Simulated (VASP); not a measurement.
# Pd (P6_3/mmc) in VASP: single point with PBEsol

Aim: the single point of Pd with PBEsol.

Program: VASP 6.6.1. These are calculated values, not measurements. Logs are shortened: lines on timing, memory, paths and dates and some standing lists are left out, and cuts for length are marked.

### Step 1. The cell of the first run

The structure is hexagonal, space group P6_3/mmc (No. 194). The conventional cell has a = 2.719 Å, b = 2.719 Å, c = 4.566 Å, α = 90.00°, β = 90.00°, γ = 120.00°. Within 3.6 Å of Pd (site symmetry -6m2) lie 12 Pd at 2.72 to 2.77 Å.

This isn't the form of Pd at room conditions, which is fcc.

### Step 2. Single point, PBEsol

INCAR

```
PREC = Accurate
ENCUT = 500
EDIFF = 1E-6
ISMEAR = 0
SIGMA = 0.1
LREAL = False
LASPH = True
NELM = 120
ALGO = Normal
ISIF = 2
LWAVE = False
LCHARG = True
GGA = PS
LELF = True
LVHAR = True
NBANDS = 17
GGA_COMPAT = False
```

KPOINTS

```
regular mesh
0
Gamma
  27 27 14
```

POSCAR

```
Pd
1.0
    2.7190546194      0.0000000000      0.0000000000
   -1.3595273097      2.3547703747      0.0000000000
    0.0000000000      0.0000000000      4.5657734185
Pd
2
Direct
    0.3333333333      0.6666666667      0.2500000000
    0.6666666667      0.3333333333      0.7500000000
```

Potentials or basis: VASP PAW PBE potentials, release 64 (Pd).

Command:

```bash
> cat potpaw_PBE.64/Pd/POTCAR > POTCAR
> mpirun -np 1 vasp_std > vasp.out
```

OUTCAR:

```text
PREC = Accurate
   ENCUT = 500
   EDIFF = 1E-6
   ISMEAR = 0
   LREAL = False
   LASPH = True
   NELM = 120
   ISIF = 2
   GGA = PS

 ion  position               nearest neighbor table
   1  0.333  0.667  0.250-   2 2.77   2 2.77   2 2.77   2 2.77   2 2.77   2 2.77
   2  0.667  0.333  0.750-   1 2.77   1 2.77   1 2.77   1 2.77   1 2.77   1 2.77

  LATTYP: Found a hexagonal cell.
 ALAT       =     2.7190546194
 C/A-ratio  =     1.6791767940

  Lattice vectors:

 A1 = (   2.7190546194,   0.0000000000,   0.0000000000)
 A2 = (  -1.3595273097,   2.3547703747,   0.0000000000)
 A3 = (   0.0000000000,   0.0000000000,   4.5657734185)

Analysis of symmetry for initial positions (statically):
=====================================================================
 Subroutine PRICEL returns:
 Original cell was already a primitive cell.

 Routine SETGRP: Setting up the symmetry group for a
 hexagonal supercell.

 Subroutine GETGRP returns: Found 24 space group operations
 (whereof 12 operations were pure point group operations)
 out of a pool of 24 trial point group operations.

The static configuration has the point symmetry D_3d.
 The point group associated with its full space group is D_6h.

Analysis of symmetry for dynamics (positions and initial velocities):
=====================================================================
 Subroutine PRICEL returns:
 Original cell was already a primitive cell.

 Routine SETGRP: Setting up the symmetry group for a
 hexagonal supercell.

 Subroutine GETGRP returns: Found 24 space group operations
 (whereof 12 operations were pure point group operations)
 out of a pool of 24 trial point group operations.

The dynamic configuration has the point symmetry D_3d.
 The point group associated with its full space group is D_6h.

 Subroutine INISYM returns: Found 24 space group operations
 (whereof 12 operations are pure point group operations),
 and found     1 'primitive' translations

----------------------------------------------------------------------------------------

                                     Primitive cell

  volume of cell :      29.2335

  direct lattice vectors                    reciprocal lattice vectors
     2.719054619  0.000000000  0.000000000     0.367774885  0.212334929  0.000000000
    -1.359527310  2.354770375  0.000000000     0.000000000  0.424669858  0.000000000
     0.000000000  0.000000000  4.565773419     0.000000000  0.000000000  0.219020943

  length of vectors
     2.719054619  2.719054619  4.565773419     0.424669858  0.424669858  0.219020943

  position of ions in fractional coordinates (direct lattice)
     0.333333333  0.666666667  0.250000000
     0.666666667  0.333333333  0.750000000

  ion indices of the primitive-cell ions
   primitive index   ion index
                 1           1
                 2           2

----------------------------------------------------------------------------------------

 KPOINTS: regular mesh

Automatic generation of k-mesh.
 Grid dimensions read from file:
 generate k-points for:   27   27   14

 Generating k-lattice:

  Cartesian coordinates                     Fractional coordinates (reciprocal lattice)
     0.013621292  0.007864257  0.000000000     0.037037037  0.000000000  0.000000000
     0.000000000  0.015728513  0.000000000     0.000000000  0.037037037  0.000000000
     0.000000000  0.000000000  0.015644353     0.000000000  0.000000000  0.071428571

  Length of vectors
     0.015728513  0.015728513  0.015644353

  Shift w.r.t. Gamma in fractional coordinates (k-lattice)
     0.000000000  0.000000000  0.000000000

 Subroutine IBZKPT returns following result:
 ===========================================

 Found    600 irreducible k-points:

 Following reciprocal coordinates:
            Coordinates               Weight
  0.000000  0.000000  0.000000      1.000000
  0.037037  0.000000  0.000000      6.000000
  0.074074  0.000000  0.000000      6.000000
  0.111111 -0.000000  0.000000      6.000000
  0.148148 -0.000000  0.000000      6.000000
  0.185185  0.000000  0.000000      6.000000
[... 16 lines left out ...]
  0.333333  0.037037  0.000000     12.000000
  0.370370  0.037037  0.000000     12.000000
 [... further k-points ...]
   k-points           NKPTS =    600   k-points in BZ     NKDIM =    600   number of bands    NBANDS=     17
   number of dos      NEDOS =    301   number of ions     NIONS =      2
   total plane-waves  NPLWV =  14400
   dimension x,y,z NGX =    20 NGY =   20 NGZ =   36
   dimension x,y,z NGXF=    40 NGYF=   40 NGZF=   72
   ions per type =               2
   NGX,Y,Z   is equivalent  to a cutoff of  12.23, 12.23, 13.11 a.u.
   NGXF,Y,Z  is equivalent  to a cutoff of  24.46, 24.46, 26.22 a.u.
 SYSTEM =  unknown system
   PREC   = accura    normal or accurate (medium, high low for compatibility)
   ISTART =      0    job   : 0-new  1-cont  2-samecut
   ICHARG =      2    charge: 1-file 2-atom 10-const
   ISPIN  =      1    spin polarized calculation?
   LNONCOLLINEAR =      F non collinear calculations
   LSORBIT =      F    spin-orbit coupling
   LASPH  =      T    aspherical Exc in radial PAW
   ENCUT  =  500.0 eV  36.75 Ry    6.06 a.u.   4.96  4.96  8.32*2*pi/ulx,y,z
   NELM   =    120;   NELMIN=  2; NELMDL= -5     # of ELM steps
   EDIFF  = 0.1E-05   stopping-criterion for ELM
   LREAL  =      F    real-space projection
   EDIFFG = 0.1E-04   stopping-criterion for IOM
   NSW    =      0    number of steps for IOM
   IBRION =     -1    ionic relax: 0-MD 1-quasi-New 2-CG
   NFREE  =      0    steps in history (QN), initial steepest desc. (CG)
   ISIF   =      2    stress and relaxation
   ISYM   =      2    0-nonsym 1-usesym 2-fastsym
   POTIM  = 0.5000    time-step for ionic-motion
   TEBEG  =    0.0;   TEEND  =   0.0 temperature during run
   PSTRESS=    0.0 pullay stress
   NELECT =      20.0000    total number of electrons
   NUPDOWN=      -1.0000    fix difference up-down
   EMIN   =  10.00;   EMAX   =-10.00  energy-range for DOS
   EFERMI =   0.00;   METHOD = LEGACY
   ISMEAR =     0;   SIGMA  =   0.10  broadening in eV -4-tet -1-fermi 0-gaus
   EFERMI_NEDOS =   21; number of points for ismear=-14 and -15
   IALGO  =     38    algorithm
   IMIX   =      4    mixing-type and parameters
     AMIX     =   0.40;   BMIX     =  1.00
     AMIX_MAG =   1.60;   BMIX_MAG =  1.00
  volume/ion in A,a.u.               =      14.62        98.64
  Fermi-wavevector in a.u.,A,eV,Ry     =   1.442529  2.725984 28.312225  2.080890
  Thomas-Fermi vector in A             =   2.561039
   LORBIT       =      0    0 simple, 1 ext, 2 COOP (PROOUT), +10 PAW based schemes
   GGA     = PS    functional components
   LHFCALC =     F    Hartree Fock is set to
   AEXX    =    0.0000 exact exchange contribution
   IVDW    =     0    specifies the selected vdW correction
   LEPSILON=     F    determine dielectric tensor
   LRPA    =     F    only Hartree local field effects (RPA)
 non-spin polarized calculation
 Gauss-broadening in eV      SIGMA  =   0.10
  energy-cutoff  :      500.00
  volume of cell :       29.23
 maximum number of plane-waves:       768
 NGX is ok and might be reduce to    20

 number of electron      19.9999998 magnetization

 Free energy of the ion-electron system (eV)
  ---------------------------------------------------
  ext. energy  EPLUGINS =         0.00000000
  ---------------------------------------------------
  free energy    TOTEN  =       -11.85924962 eV

  energy without entropy =      -11.83288177  energy(sigma->0) =      -11.84606570

 E-fermi :   9.7824     XC(G=0): -13.4344

 val. band max:        9.7816834458   @ k =   0.3333   0.1852   0.0714
 cond. band min:       9.7826304414   @ k =   0.3704  -0.0000   0.0714
 fundamental gap:      0.0009469956
 Fermi energy:         9.7824325199

 k-point     1 :       0.0000    0.0000    0.0000
  band No.  band energies     occupation
      1       2.4636      2.00000
      2       4.3407      2.00000
      3       6.7169      2.00000
      4       6.9706      2.00000
      5       6.9706      2.00000
      6       7.3226      2.00000
[... 9 lines left out ...]
     16      29.3637      0.00000
     17      32.3755      0.00000

 k-point     2 :       0.0370    0.0000    0.0000
  band No.  band energies     occupation
      1       2.5098      2.00000
      2       4.3751      2.00000
      3       6.6935      2.00000
      4       6.9885      2.00000
      5       7.0020      2.00000
      6       7.3054      2.00000
[... 9 lines left out ...]
     16      29.3625      0.00000
     17      31.9932      0.00000

 k-point     3 :       0.0741    0.0000    0.0000
  band No.  band energies     occupation
      1       2.6465      2.00000
      2       4.4747      2.00000
      3       6.6250      2.00000
      4       7.0412      2.00000
      5       7.0955      2.00000
      6       7.2608      2.00000
[... 9 lines left out ...]
     16      29.2646      0.00000
     17      31.2173      0.00000

 k-point     4 :       0.1111   -0.0000    0.0000
  band No.  band energies     occupation
      1       2.8681      2.00000
      2       4.6278      2.00000
      3       6.5226      2.00000
      4       7.0872      2.00000
      5       7.2424      2.00000
      6       7.2486      2.00000
[... 9 lines left out ...]
     16      28.9464      0.00000
     17      30.2565      0.00000

 k-point     5 :       0.1481   -0.0000    0.0000
  band No.  band energies     occupation
      1       3.1640      2.00000
      2       4.8108      2.00000
      3       6.4116      2.00000
      4       7.0292      2.00000
      5       7.3270      2.00000
      6       7.3642      2.00000
[... 9 lines left out ...]
     16      29.1231      0.00000
     17      29.3017      0.00000

 k-point     6 :       0.1852    0.0000    0.0000
  band No.  band energies     occupation
      1       3.5160      2.00000
      2       4.9804      2.00000
      3       6.3335      2.00000
      4       6.9037      2.00000
      5       6.9429      2.00000
      6       7.5760      2.00000
[... 9 lines left out ...]
     16      28.9250      0.00000
     17      29.0946      0.00000

 k-point     7 :       0.2222   -0.0000    0.0000
  band No.  band energies     occupation
      1       3.8944      2.00000
      2       5.0765      2.00000
      3       6.3425      2.00000
      4       6.4979      2.00000
      5       6.8830      2.00000
      6       7.5980      2.00000
[... 9 lines left out ...]
     16      28.2807      0.00000
     17      29.1226      0.00000

 k-point     8 :       0.2593   -0.0000    0.0000
  band No.  band energies     occupation
      1       4.2521      2.00000
      2       5.0671      2.00000
      3       6.1293      2.00000
      4       6.4637      2.00000
      5       6.8881      2.00000
      6       7.4748      2.00000
[... 9 lines left out ...]
     16      27.4340      0.00000
     17      29.0585      0.00000
[... 203 lines left out ...]
      1       3.7357      2.00000
      2       5.0674      2.00000
      3       6.2881      2.00000
      4       6.6835      2.00000
      5       6.9147      2.00000
      6       7.5827      2.00000
[... 9 lines left out ...]
     16      28.6953      0.00000
     17      29.5255      0.00000

 k-point    20 :       0.2222    0.0370    0.0000
  band No.  band energies     occupation
      1       4.1115      2.00000
      2       5.1125      2.00000
      3       6.2995      2.00000
      4       6.3444      2.00000
      5       6.8828      2.00000
      6       7.4587      2.00000
[... 9 lines left out ...]
     16      27.8462      0.00000
     17      29.4063      0.00000

 k-point    21 :       0.2593    0.0370    0.0000
  band No.  band energies     occupation
      1       4.4379      2.00000
      2       5.0608      2.00000
      3       5.9570      2.00000
      4       6.5075      2.00000
      5       6.9299      2.00000
      6       7.3438      2.00000
[... 9 lines left out ...]
     16      27.0306      0.00000
     17      28.8736      0.00000

 k-point    22 :       0.2963    0.0370    0.0000
  band No.  band energies     occupation
      1       4.6485      2.00000
      2       4.9744      2.00000
      3       5.6616      2.00000
      4       6.7448      2.00000
      5       7.0605      2.00000
      6       7.2426      2.00000
[... 9 lines left out ...]
     16      26.2534      0.00000
     17      27.8105      0.00000

 k-point    23 :       0.3333    0.0370    0.0000
  band No.  band energies     occupation
      1       4.6900      2.00000
      2       4.9334      2.00000
      3       5.4165      2.00000
      4       7.0207      2.00000
      5       7.1587      2.00000
      6       7.2460      2.00000
[... 9 lines left out ...]
     16      25.5110      0.00000
     17      26.5337      0.00000

 k-point    24 :       0.3704    0.0370    0.0000
  band No.  band energies     occupation
      1       4.6221      2.00000
      2       4.9324      2.00000
      3       5.2239      2.00000
      4       7.0945      2.00000
      5       7.2635      2.00000
      6       7.3182      2.00000
[... 9 lines left out ...]
     16      24.8082      0.00000
     17      25.2674      0.00000

 [... further k-points ...]

------------------------ aborting loop because EDIFF is reached ----------------------------------------

  FORCE on cell =-STRESS in cart. coord.  units (eV):
  Direction    XX          YY          ZZ          XY          YZ          ZX
  --------------------------------------------------------------------------------------
  -------------------------------------------------------------------------------------
  Total       -0.0365885     -0.0365885     -0.0741827     -0.0000000     -0.0000000      0.0000000
  in kB       -2.0052769     -2.0052769     -4.0656714     -0.0000000     -0.0000000      0.0000000
  external PRESSURE =      -2.6920751 kB  Pullay stress =       0.0000000 kB

 VOLUME and BASIS-vectors are now :
 -----------------------------------------------------------------------------
  energy-cutoff  :      500.00
  volume of cell :       29.23
      direct lattice vectors                 reciprocal lattice vectors
     2.719054619  0.000000000  0.000000000     0.367774885  0.212334929  0.000000000
    -1.359527310  2.354770375  0.000000000     0.000000000  0.424669858  0.000000000
     0.000000000  0.000000000  4.565773419     0.000000000  0.000000000  0.219020943

 POSITION                                       TOTAL-FORCE (eV/Angst)
 -----------------------------------------------------------------------------------
     -0.00000      1.56985      1.14144        -0.000000      0.000000      0.000000
      1.35953      0.78492      3.42433         0.000000     -0.000000      0.000000
 -----------------------------------------------------------------------------------
    total drift:                               -0.000000      0.000000     -0.000000

  FREE ENERGIE OF THE ION-ELECTRON SYSTEM (eV)
  ---------------------------------------------------
  free  energy   TOTEN  =       -11.8592496241 eV

  energy  without entropy=      -11.8328817730  energy(sigma->0) =      -11.84606570
```

Run time: 6.6 min. Hardware: 1 thread of Intel Xeon 8481C, shared host; peak memory 0.33 GiB.

Results:

```
Free energy            : -11.8592 eV
Pressure               : -0.3 GPa
Band gap on the k mesh : zero (bands 10 and 11 overlap by 0.93 eV)
```

Caveat: the PAW data sets were made with another functional, which shifts forces and pressure a little.
